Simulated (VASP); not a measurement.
Wanted: the native input for a VASP 6.6.1 run.

```yaml
Task: single point
Functional: r2SCAN
Potentials_or_basis: VASP PAW PBE potentials, release 64 (Mg, I)
Cutoff: 520 eV
k_mesh: 6 × 6 × 6
Occupations: gaussian, width 0.01 eV
Spin: no spin polarisation
Dipole_correction: no
Further_INCAR_settings: ALGO = Normal; EDIFF = 1e-06; NBANDS = 15
```

The system is MgI2.

```
Mg I
1.0
     0.00000    3.82933    3.82933
     3.82933    0.00000    3.82933
     3.82933    3.82933    0.00000
Mg I
1 2
Cartesian
  0.0000 0.0000 0.0000
  1.9147 1.9147 1.9147
  5.7440 5.7440 5.7440
```

This cell differs from its parent crystal: strain +2.0%.

One way to write it, as run:

POSCAR

```
MgI2
1.0
    0.0000000000      3.8293327082      3.8293327082
    3.8293327082      0.0000000000      3.8293327082
    3.8293327082      3.8293327082      0.0000000000
Mg I
1 2
Direct
    0.0000000000      0.0000000000      0.0000000000
    0.2500000000      0.2500000000      0.2500000000
    0.7500000000      0.7500000000      0.7500000000
```

INCAR.step1

```
SYSTEM = MgI2
ALGO     = Normal         ! electronic algorithm
EDIFF    = 1E-4           ! SCF threshold, eV
ENCUT    = 520            ! plane-wave cutoff, eV
GGA      = PE             ! functional
ISMEAR   = 0              ! smearing method
LASPH    = .True.         ! aspherical terms in the spheres
LCHARG   = .False.        ! write CHGCAR
LREAL    = .False.        ! projectors in reciprocal space
LWAVE    = .True.         ! write WAVECAR
NBANDS   = 15             ! bands
NELM     = 60             ! most SCF steps
PREC     = Accurate       ! precision mode
SIGMA    = 0.01           ! smearing width, eV
```

INCAR.step2

```
SYSTEM = MgI2
ALGO     = Normal         ! electronic algorithm
EDIFF    = 1E-6           ! SCF threshold, eV
ENCUT    = 520            ! plane-wave cutoff, eV
ISIF     = 2              ! what is computed and relaxed
ISMEAR   = 0              ! smearing method
ISTART   = 1            
LASPH    = .True.         ! aspherical terms in the spheres
LCHARG   = .False.        ! write CHGCAR
LMIXTAU  = .True.       
LREAL    = .False.        ! projectors in reciprocal space
LWAVE    = .False.        ! write WAVECAR
METAGGA  = R2SCAN         ! meta-GGA
NBANDS   = 15             ! bands
NELM     = 60             ! most SCF steps
PREC     = Accurate       ! precision mode
SIGMA    = 0.01           ! smearing width, eV
```

KPOINTS

```
k-points
0
Gamma
  6 6 6
  0 0 0
```

Potentials or basis: VASP PAW PBE potentials, release 64 (Mg, I).

Run with:

```bash
$ cat potpaw_PBE.64/Mg/POTCAR potpaw_PBE.64/I/POTCAR > POTCAR
$ cp INCAR.step1 INCAR
$ mpirun -np 1 vasp_std > vasp.out
$ cp INCAR.step2 INCAR
$ mpirun -np 1 vasp_std > vasp.out
```

It gave:

```
Pressure               : -1.7 GPa
Band gap on the k mesh : 1.17 eV (least direct gap 1.63 eV)
```

Caveat: the cell differs from its parent crystal (strain +2.0%); the structure was generated, so it needn't be the stable form of MgI2; the PAW data sets were made with another functional, which shifts forces and pressure a little; spin-orbit coupling is left out, which moves the levels of the heavy elements.

Wall time 100 s on 1 thread of AMD EPYC 7R13 Processor (Zen 3), with other jobs on the host, peak memory 0.24 GiB.
